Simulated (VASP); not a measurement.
# TiTe2 (P-3m1) in VASP: further runs

The runs below take TiTe2 through electric field gradients, with PBEsol.

Everything below comes from runs of VASP 6.6.1. Logs are shortened: lines on timing, memory, paths and dates and some standing lists are left out, and cuts for length are marked.

**1. The cell of the first run**

The structure is trigonal, space group P-3m1 (No. 164). The conventional cell has a = 3.764 Å, b = 3.764 Å, c = 6.476 Å, α = 90.00°, β = 90.00°, γ = 120.00°. Ti (site symmetry -3m) has 6 Te at 2.76 Å within 3.6 Å. Within 3.6 Å of Te (site symmetry 3m) lie 3 Ti at 2.76 Å.

**2. Electric field gradients, PBEsol (26.49 Å³/atom)**

The input, INCAR:

```
ALGO = Normal
EDIFF = 1E-8
ENCUT = 520
GGA = PS
ISIF = 2
ISMEAR = -1
LASPH = True
LCHARG = False
LEFG = True
LREAL = False
LWAVE = False
NBANDS = 19
NELM = 60
PREC = Accurate
SIGMA = 0.03
```

The input, KPOINTS:

```
k-points
0
Gamma
  13 13 7
```

The input, POSCAR:

```
TiTe2
1.0
    3.7643686832      0.0000000000      0.0000000000
   -1.8821843416      3.2600389089      0.0000000000
    0.0000000000      0.0000000000      6.4762673962
Ti Te
1 2
Direct
    0.0000000000      0.0000000000      0.0000000000
    0.6666666667      0.3333333333      0.2628000000
    0.3333333333      0.6666666667      0.7372000000
```

Potentials or basis: VASP PAW PBE potentials, release 64 (Ti_sv, Te).

Command:

```console
$ cat potpaw_PBE.64/Ti_sv/POTCAR potpaw_PBE.64/Te/POTCAR > POTCAR
$ mpirun -np 1 vasp_std > vasp.out
```

OUTCAR:

```text
EDIFF = 1E-8
   ENCUT = 520
   GGA = PS
   ISIF = 2
   ISMEAR = -1
   LASPH = True
   LREAL = False
   NELM = 60
   PREC = Accurate

 ion  position               nearest neighbor table
   1  0.000  0.000  0.000-   2 2.76   3 2.76   2 2.76   3 2.76   2 2.76   3 2.76
   2  0.667  0.333  0.263-   1 2.76   1 2.76   1 2.76
   3  0.333  0.667  0.737-   1 2.76   1 2.76   1 2.76

  LATTYP: Found a hexagonal cell.
 ALAT       =     3.7643686832
 C/A-ratio  =     1.7204126219

  Lattice vectors:

 A1 = (   3.7643686832,   0.0000000000,   0.0000000000)
 A2 = (  -1.8821843416,   3.2600389089,   0.0000000000)
 A3 = (   0.0000000000,   0.0000000000,   6.4762673962)

Analysis of symmetry for initial positions (statically):
=====================================================================
 Subroutine PRICEL returns:
 Original cell was already a primitive cell.

 Routine SETGRP: Setting up the symmetry group for a
 hexagonal supercell.

 Subroutine GETGRP returns: Found 12 space group operations
 (whereof 12 operations were pure point group operations)
 out of a pool of 24 trial point group operations.

The static configuration has the point symmetry D_3d.

Analysis of symmetry for dynamics (positions and initial velocities):
=====================================================================
 Subroutine PRICEL returns:
 Original cell was already a primitive cell.

 Routine SETGRP: Setting up the symmetry group for a
 hexagonal supercell.

 Subroutine GETGRP returns: Found 12 space group operations
 (whereof 12 operations were pure point group operations)
 out of a pool of 24 trial point group operations.

The dynamic configuration has the point symmetry D_3d.

 Subroutine INISYM returns: Found 12 space group operations
 (whereof 12 operations are pure point group operations),
 and found     1 'primitive' translations

----------------------------------------------------------------------------------------

                                     Primitive cell

  volume of cell :      79.4767

  direct lattice vectors                    reciprocal lattice vectors
     3.764368683  0.000000000  0.000000000     0.265648794  0.153372403  0.000000000
    -1.882184342  3.260038909  0.000000000     0.000000000  0.306744805  0.000000000
     0.000000000  0.000000000  6.476267396     0.000000000  0.000000000  0.154409931

  length of vectors
     3.764368683  3.764368683  6.476267396     0.306744805  0.306744805  0.154409931

  position of ions in fractional coordinates (direct lattice)
     0.000000000  0.000000000  0.000000000
     0.666666667  0.333333333  0.262800000
     0.333333333  0.666666667  0.737200000

  ion indices of the primitive-cell ions
   primitive index   ion index
                 1           1
                 2           2
                 3           3

----------------------------------------------------------------------------------------

 KPOINTS: k-points

Automatic generation of k-mesh.
 Grid dimensions read from file:
 generate k-points for:   13   13    7

 Generating k-lattice:

  Cartesian coordinates                     Fractional coordinates (reciprocal lattice)
     0.020434523  0.011797877  0.000000000     0.076923077 -0.000000000  0.000000000
     0.000000000  0.023595754  0.000000000     0.000000000  0.076923077  0.000000000
     0.000000000  0.000000000  0.022058562     0.000000000  0.000000000  0.142857143

  Length of vectors
     0.023595754  0.023595754  0.022058562

  Shift w.r.t. Gamma in fractional coordinates (k-lattice)
     0.000000000  0.000000000  0.000000000

 Subroutine IBZKPT returns following result:
 ===========================================

 Found    126 irreducible k-points:

 Following reciprocal coordinates:
            Coordinates               Weight
  0.000000  0.000000  0.000000      1.000000
  0.076923  0.000000  0.000000      6.000000
  0.153846  0.000000  0.000000      6.000000
  0.230769  0.000000  0.000000      6.000000
  0.307692  0.000000  0.000000      6.000000
  0.384615  0.000000  0.000000      6.000000
[... 16 lines left out ...]
  0.076923  0.000000  0.142857      6.000000
  0.000000  0.076923  0.142857      6.000000
 [... further k-points ...]
   k-points           NKPTS =    126   k-points in BZ     NKDIM =    126   number of bands    NBANDS=     19
   number of dos      NEDOS =    301   number of ions     NIONS =      3
   total plane-waves  NPLWV =  37632
   dimension x,y,z NGX =    28 NGY =   28 NGZ =   48
   dimension x,y,z NGXF=    56 NGYF=   56 NGZF=   96
   ions per type =               1   2
   NGX,Y,Z   is equivalent  to a cutoff of  12.37, 12.37, 12.32 a.u.
   NGXF,Y,Z  is equivalent  to a cutoff of  24.73, 24.73, 24.64 a.u.
 SYSTEM =  unknown system
   PREC   = accura    normal or accurate (medium, high low for compatibility)
   ISTART =      0    job   : 0-new  1-cont  2-samecut
   ICHARG =      2    charge: 1-file 2-atom 10-const
   ISPIN  =      1    spin polarized calculation?
   LNONCOLLINEAR =      F non collinear calculations
   LSORBIT =      F    spin-orbit coupling
   LASPH  =      T    aspherical Exc in radial PAW
   ENCUT  =  520.0 eV  38.22 Ry    6.18 a.u.   7.00  7.00 12.04*2*pi/ulx,y,z
   NELM   =     60;   NELMIN=  2; NELMDL= -5     # of ELM steps
   EDIFF  = 0.1E-07   stopping-criterion for ELM
   LREAL  =      F    real-space projection
   EDIFFG = 0.1E-06   stopping-criterion for IOM
   NSW    =      0    number of steps for IOM
   IBRION =     -1    ionic relax: 0-MD 1-quasi-New 2-CG
   NFREE  =      0    steps in history (QN), initial steepest desc. (CG)
   ISIF   =      2    stress and relaxation
   ISYM   =      2    0-nonsym 1-usesym 2-fastsym
   POTIM  = 0.5000    time-step for ionic-motion
   TEBEG  =    0.0;   TEEND  =   0.0 temperature during run
   PSTRESS=    0.0 pullay stress
   NELECT =      24.0000    total number of electrons
   NUPDOWN=      -1.0000    fix difference up-down
   EMIN   =  10.00;   EMAX   =-10.00  energy-range for DOS
   EFERMI =   0.00;   METHOD = LEGACY
   ISMEAR =    -1;   SIGMA  =   0.03  broadening in eV -4-tet -1-fermi 0-gaus
   EFERMI_NEDOS =   21; number of points for ismear=-14 and -15
   IALGO  =     38    algorithm
   IMIX   =      4    mixing-type and parameters
     AMIX     =   0.40;   BMIX     =  1.00
     AMIX_MAG =   1.60;   BMIX_MAG =  1.00
  volume/ion in A,a.u.               =      26.49       178.78
  Fermi-wavevector in a.u.,A,eV,Ry     =   1.098328  2.075539 16.413036  1.206324
  Thomas-Fermi vector in A             =   2.234703
   LORBIT       =      0    0 simple, 1 ext, 2 COOP (PROOUT), +10 PAW based schemes
   GGA     = PS    functional components
   LHFCALC =     F    Hartree Fock is set to
   AEXX    =    0.0000 exact exchange contribution
   IVDW    =     0    specifies the selected vdW correction
   LEPSILON=     F    determine dielectric tensor
   LRPA    =     F    only Hartree local field effects (RPA)
 non-spin polarized calculation
  energy-cutoff  :      520.00
  volume of cell :       79.48
 maximum number of plane-waves:      2159
   NGX = 13   NGY = 13   NGZ = 25

 number of electron      23.9999996 magnetization

 Free energy of the ion-electron system (eV)
  ---------------------------------------------------
  ext. energy  EPLUGINS =         0.00000000
  ---------------------------------------------------
  free energy    TOTEN  =       -17.52298006 eV

  energy without entropy =      -17.51904533  energy(sigma->0) =      -17.52101269

 E-fermi :   6.8167     XC(G=0): -10.0499

 val. band max:        6.8164548306   @ k =   0.0000   0.4615   0.1429
 cond. band min:       6.8368147198   @ k =   0.0000   0.0769   0.1429
 fundamental gap:      0.0203598892
 Fermi energy:         6.8166932173

 k-point     1 :       0.0000    0.0000    0.0000
  band No.  band energies     occupation
      1     -50.4175      2.00000
      2     -26.7790      2.00000
      3     -26.7790      2.00000
      4     -26.7384      2.00000
      5      -5.6747      2.00000
      6      -4.1353      2.00000
[... 11 lines left out ...]
     18      11.8633      0.00000
     19      12.7143      0.00000

 k-point     2 :       0.0769    0.0000    0.0000
  band No.  band energies     occupation
      1     -50.4174      2.00000
      2     -26.7816      2.00000
      3     -26.7796      2.00000
      4     -26.7378      2.00000
      5      -5.6079      2.00000
      6      -4.1008      2.00000
[... 476 lines left out ...]
 k-point    24 :       0.0000    0.0769    0.1429
  band No.  band energies     occupation
      1     -50.4174      2.00000
      2     -26.7816      2.00000
      3     -26.7796      2.00000
      4     -26.7378      2.00000
      5      -5.5539      2.00000
      6      -4.2068      2.00000
[... 11 lines left out ...]
     18      12.4160      0.00000
     19      13.4129      0.00000

 [... further k-points ...]
[... 5 lines left out ...]
  --------------------------------------------------------------------------------------
  -------------------------------------------------------------------------------------
  Total       -0.9839875     -0.9839875     -0.4166328      0.0000000     -0.0000000      0.0000000
  in kB      -19.8362900    -19.8362900     -8.3989373      0.0000000     -0.0000000      0.0000000
  external PRESSURE =     -16.0238391 kB  Pullay stress =       0.0000000 kB

 VOLUME and BASIS-vectors are now :
 -----------------------------------------------------------------------------
  energy-cutoff  :      520.00
  volume of cell :       79.48
      direct lattice vectors                 reciprocal lattice vectors
     3.764368683  0.000000000  0.000000000     0.265648794  0.153372403  0.000000000
    -1.882184342  3.260038909  0.000000000     0.000000000  0.306744805  0.000000000
     0.000000000  0.000000000  6.476267396     0.000000000  0.000000000  0.154409931

 POSITION                                       TOTAL-FORCE (eV/Angst)
 -----------------------------------------------------------------------------------
      0.00000      0.00000      0.00000         0.000000      0.000000     -0.000000
      1.88218      1.08668      1.70196         0.000000     -0.000000     -0.005451
     -0.00000      2.17336      4.77430        -0.000000      0.000000      0.005451
 -----------------------------------------------------------------------------------
    total drift:                                0.000000     -0.000000      0.000000

  FREE ENERGIE OF THE ION-ELECTRON SYSTEM (eV)
  ---------------------------------------------------
  free  energy   TOTEN  =       -17.5229800562 eV

  energy  without entropy=      -17.5190453325  energy(sigma->0) =      -17.52101269

 Electric field gradients (V/A^2)
---------------------------------------------------------------------
 ion       V_xx      V_yy      V_zz      V_xy      V_xz      V_yz
---------------------------------------------------------------------
   1      13.956    13.958   -27.913     0.002     0.000    -0.000
   2      30.270    30.270   -60.540    -0.000     0.000    -0.000
   3      30.270    30.270   -60.540    -0.000     0.000    -0.000
---------------------------------------------------------------------

 Electric field gradients after diagonalization (V/A^2)
 (convention: |V_zz| > |V_xx| > |V_yy|)
----------------------------------------------------------------------
 ion       V_xx      V_yy      V_zz     asymmetry (V_yy - V_xx)/ V_zz
----------------------------------------------------------------------
   1      13.959    13.955   -27.913       0.000
   2      30.270    30.270   -60.540       0.000
   3      30.270    30.270   -60.540       0.000
----------------------------------------------------------------------

           NMR quadrupolar parameters

 Cq : quadrupolar parameter    Cq=e*Q*V_zz/h
 eta: asymmetry parameters     (V_yy - V_xx)/ V_zz
 Q  : nuclear electric quadrupole moment in mb (millibarn)
----------------------------------------------------------------------
 ion       Cq(MHz)       eta       Q (mb)
----------------------------------------------------------------------
   1      -0.067       0.000       1.000
   2      -0.146       0.000       1.000
   3      -0.146       0.000       1.000
----------------------------------------------------------------------
```

Run time: 2.4 min. Hardware: 1 thread of Intel Xeon Platinum 8488C (Sapphire Rapids), shared host; peak memory 0.32 GiB.

What came out:

```yaml
Free_energy: -17.5230 eV
Pressure: -1.6 GPa
Largest_force: 0.005 eV/Å
Band_gap_on_the_k_mesh: zero (bands 12 and 13 overlap by 0.68 eV)
Largest_electric_field_gradient_by_atom: Ti -27.9; Te -60.5 V/Å²
```

Forces in eV/Å, atoms in the order of the input:
```
Ti   0.000  0.000  0.000
Te   0.000  0.000 -0.005
Te   0.000  0.000  0.005
```

Stress tensor (GPa, compression positive):
```
-1.98  0.00  0.00
 0.00 -1.98  0.00
 0.00  0.00 -0.84
```

Levels at points of the mesh, in eV from the Fermi level:
```tsv
k point	band 8	band 9	band 10	band 11	band 12	band 13	band 14	band 15	band 16	band 17
(0.00, 0.00, 0.00)	-1.70	-1.70	0.31	0.37	0.37	0.60	1.10	1.10	3.10	3.10
```

Electric field gradients, principal values (V/Å²):
| atom | least | middle | greatest (by size) |
| --- | --- | --- | --- |
| 1 Ti | 13.955 | 13.959 | -27.913 |
| 2 Te | 30.270 | 30.270 | -60.540 |
| 3 Te | 30.270 | 30.270 | -60.540 |

Caveat: without QUAD_EFG the Cq values of the log hold for a quadrupole moment of 1 mb, not for the nuclei; the PAW data sets were made with another functional, which shifts forces and pressure a little; spin-orbit coupling is left out, which moves the levels of the heavy elements; this functional lacks dispersion, which binds layers or chains, so the pressure and a relaxed spacing across them are unreliable.

**3. Electric field gradients, PBEsol (zz strain of -1 %)**

The input, INCAR:

```
SYSTEM = TiTe2
ALGO = Normal ; EDIFF = 1E-8
ENCUT = 520 ; GGA = PS
ISIF = 2 ; ISMEAR = -1
LASPH = .True. ; LCHARG = .False.
LEFG = .True. ; LREAL = .False.
LWAVE = .False. ; NBANDS = 19
NELM = 100 ; PREC = Accurate
SIGMA = 0.03
```

The input, KPOINTS:

```
k-points
0
Gamma
  13 13 7
  0 0 0
```

The input, POSCAR:

```
TiTe2
1.0
    3.7770008876      0.0000000000      0.0000000000
   -1.8885004438      3.2709787188      0.0000000000
    0.0000000000      0.0000000000      6.4330200000
Ti Te
1 2
Direct
    0.0000000000      0.0000000000      0.0000000000
    0.6666666667      0.3333333333      0.2628000000
    0.3333333333      0.6666666667      0.7372000000
```

Potentials or basis: VASP PAW PBE potentials, release 64 (Ti_sv, Te).

Command:

```console
$ cat potpaw_PBE.64/Ti_sv/POTCAR potpaw_PBE.64/Te/POTCAR > POTCAR
$ mpirun -np 1 vasp_std > vasp.out
```

OUTCAR:

```text
SYSTEM = TiTe2
   EDIFF = 1E-8
   ENCUT = 520
   GGA = PS
   ISIF = 2
   ISMEAR = -1
   LASPH = .True.
   LREAL = .False.
   NELM = 100
   PREC = Accurate

 ion  position               nearest neighbor table
   1  0.000  0.000  0.000-   2 2.76   3 2.76   2 2.76   3 2.76   2 2.76   3 2.76
   2  0.667  0.333  0.263-   1 2.76   1 2.76   1 2.76
   3  0.333  0.667  0.737-   1 2.76   1 2.76   1 2.76

  LATTYP: Found a hexagonal cell.
 ALAT       =     3.7770008876
 C/A-ratio  =     1.7032084957

  Lattice vectors:

 A1 = (   3.7770008876,   0.0000000000,   0.0000000000)
 A2 = (  -1.8885004438,   3.2709787188,   0.0000000000)
 A3 = (   0.0000000000,   0.0000000000,   6.4330200000)

Analysis of symmetry for initial positions (statically):
=====================================================================
 Subroutine PRICEL returns:
 Original cell was already a primitive cell.

[... 724 lines left out ...]
     0.000000000  0.000000000  6.433020000     0.000000000  0.000000000  0.155447986

 POSITION                                       TOTAL-FORCE (eV/Angst)
 -----------------------------------------------------------------------------------
      0.00000      0.00000      0.00000        -0.000000      0.000000      0.000000
      1.88850      1.09033      1.69060        -0.000000     -0.000000      0.034473
     -0.00000      2.18065      4.74242         0.000000      0.000000     -0.034473
 -----------------------------------------------------------------------------------
    total drift:                                0.000000     -0.000000      0.000000

  FREE ENERGIE OF THE ION-ELECTRON SYSTEM (eV)
  ---------------------------------------------------
  free  energy   TOTEN  =       -17.5183309733 eV

  energy  without entropy=      -17.5141191376  energy(sigma->0) =      -17.51622506

 Electric field gradients (V/A^2)
---------------------------------------------------------------------
 ion       V_xx      V_yy      V_zz      V_xy      V_xz      V_yz
---------------------------------------------------------------------
   1      13.899    13.901   -27.800     0.002     0.000    -0.000
   2      28.292    28.292   -56.584    -0.000     0.000    -0.000
   3      28.292    28.292   -56.584    -0.000     0.000    -0.000
---------------------------------------------------------------------

 Electric field gradients after diagonalization (V/A^2)
 (convention: |V_zz| > |V_xx| > |V_yy|)
----------------------------------------------------------------------
 ion       V_xx      V_yy      V_zz     asymmetry (V_yy - V_xx)/ V_zz
----------------------------------------------------------------------
   1      13.902    13.898   -27.800       0.000
   2      28.292    28.292   -56.584       0.000
   3      28.292    28.292   -56.584       0.000
----------------------------------------------------------------------

           NMR quadrupolar parameters

 Cq : quadrupolar parameter    Cq=e*Q*V_zz/h
 eta: asymmetry parameters     (V_yy - V_xx)/ V_zz
 Q  : nuclear electric quadrupole moment in mb (millibarn)
----------------------------------------------------------------------
 ion       Cq(MHz)       eta       Q (mb)
----------------------------------------------------------------------
   1      -0.067       0.000       1.000
   2      -0.137       0.000       1.000
   3      -0.137       0.000       1.000
----------------------------------------------------------------------
```

stdout:

```text
POSCAR found type information on POSCAR TiTe
 POSCAR found :  2 types and       3 ions
 scaLAPACK will be used
 -----------------------------------------------------------------------------
|                                                                             |
|                                                                             |
|     You enforced a specific xc type in the INCAR file but a different       |
|     I HOPE YOU KNOW WHAT YOU ARE DOING!                                     |
|                                                                             |
 -----------------------------------------------------------------------------

 LDA part: xc-table for (Slater+PW92), standard interpolation
 POSCAR, INCAR and KPOINTS ok, starting setup
 FFT: planning ... GRIDC
 FFT: planning ... GRID_SOFT
 FFT: planning ... GRID
 WAVECAR not read
 entering main loop
ion   1

ion   2

ion   3
```

Run time: 2.7 min. Hardware: 1 thread of Intel Xeon Platinum 8488C (Sapphire Rapids), shared host; peak memory 0.32 GiB.

What came out:

```yaml
Free_energy: -17.5183 eV
Pressure: -1.5 GPa
Largest_force: 0.034 eV/Å
Band_gap_on_the_k_mesh: zero (bands 12 and 13 overlap by 0.65 eV)
Largest_electric_field_gradient_by_atom: Ti -27.8; Te -56.6 V/Å²
```

Forces on the atoms (eV/Å):
```
Ti   0.000  0.000  0.000
Te   0.000  0.000  0.034
Te   0.000  0.000 -0.034
```

Stress tensor (GPa, compression positive):
```
-2.10  0.00  0.00
 0.00 -2.10  0.00
 0.00  0.00 -0.45
```

Electric field gradients, principal values (V/Å²):
```csv
atom,least,middle,greatest (by size)
1 Ti,13.898,13.902,-27.800
2 Te,28.292,28.292,-56.584
3 Te,28.292,28.292,-56.584
```

Caveat: the cell differs from its parent crystal (zz strain of -1 %); without QUAD_EFG the Cq values of the log hold for a quadrupole moment of 1 mb, not for the nuclei; the PAW data sets were made with another functional, which shifts forces and pressure a little; spin-orbit coupling is left out, which moves the levels of the heavy elements; this functional lacks dispersion, which binds layers or chains, so the pressure and a relaxed spacing across them are unreliable.

(Continued in part 2 of 3.)

The gap in the log of VASP goes by the Fermi energy; the results here count the filled bands.